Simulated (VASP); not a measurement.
Write the native input for VASP 6.6.1 that does the following.

* Task: single point
* Functional: LDA
* Potentials or basis: VASP PAW LDA potentials, release 64 (Al, N, Si, Cl)
* Cutoff: 520 eV
* k mesh: 2 × 2 × 1
* Occupations: fermi-dirac, width 0.05 eV
* Spin: no spin polarisation
* Dipole correction: no
* Further INCAR settings: ALGO = Normal; EDIFF = 1e-06; NBANDS = 46; NELMDL = -8

The structure of Al6SiN6Cl2 lies in POSCAR:

```
Al6SiN6Cl2
1.0
    5.3866780000      0.0000000000      0.0000000000
   -2.6933390000      5.2171280000      0.0000000000
    0.0000000000      0.0000000000     17.2778170000
Al N Si Cl
6 6 1 2
Direct
    0.6666632013      0.0000000000      0.0578776821
    0.1925045277      0.5167785801      0.0394031260
    0.1286133527     -0.0277355664      0.1149161378
    0.6454175944      0.4860720304      0.1072878593
    0.6204776413     -0.0405395459      0.2109352125
    0.0900783226      0.4373095696      0.1945153141
    0.5613632166      0.6715763922      0.0323304732
    1.0411174449      0.1694418845      0.0397793309
    0.0027788187      0.6077098358      0.1111135741
    0.5061438127      0.1154083243      0.1286273607
    0.4759171020      0.6206096534      0.1769725886
   -0.0135626406      0.0984066329      0.1991571042
    0.6743417313      0.1446389661      0.4329829399
    0.7095342300     -0.1281931361      0.5002599576
    1.0380146200      0.4453024729      0.4754072809
```

One way to write it, as run:

INCAR

```
PREC = Accurate
ENCUT = 520
EDIFF = 1E-6
ISMEAR = -1
SIGMA = 0.05
LREAL = F
LASPH = T
NELM = 120
ALGO = Normal
ISIF = 2
LWAVE = F
LCHARG = F
NBANDS = 46
GGA_COMPAT = F
NELMDL = -8
```

KPOINTS

```
regular mesh
0
Gamma
  2 2 1
```

Potentials or basis: VASP PAW LDA potentials, release 64 (Al, N, Si, Cl).

The run is started by

```sh
$ cat potpaw_LDA.64/Al/POTCAR potpaw_LDA.64/N/POTCAR potpaw_LDA.64/Si/POTCAR potpaw_LDA.64/Cl/POTCAR > POTCAR
$ mpirun -np 1 vasp_std > vasp.out
```

It gave:

```json
{"Largest force": "3.443 eV/Å", "Band gap on the k mesh": "0.18 eV (least direct gap 0.21 eV)"}
```

Caveat: the k points lie up to 0.66 Å⁻¹ apart; there is no dipole correction, which matters where the two faces differ.

Wall time 2.4 min on 1 thread of Intel Xeon 8481C (shared host), peak memory 0.48 GiB.
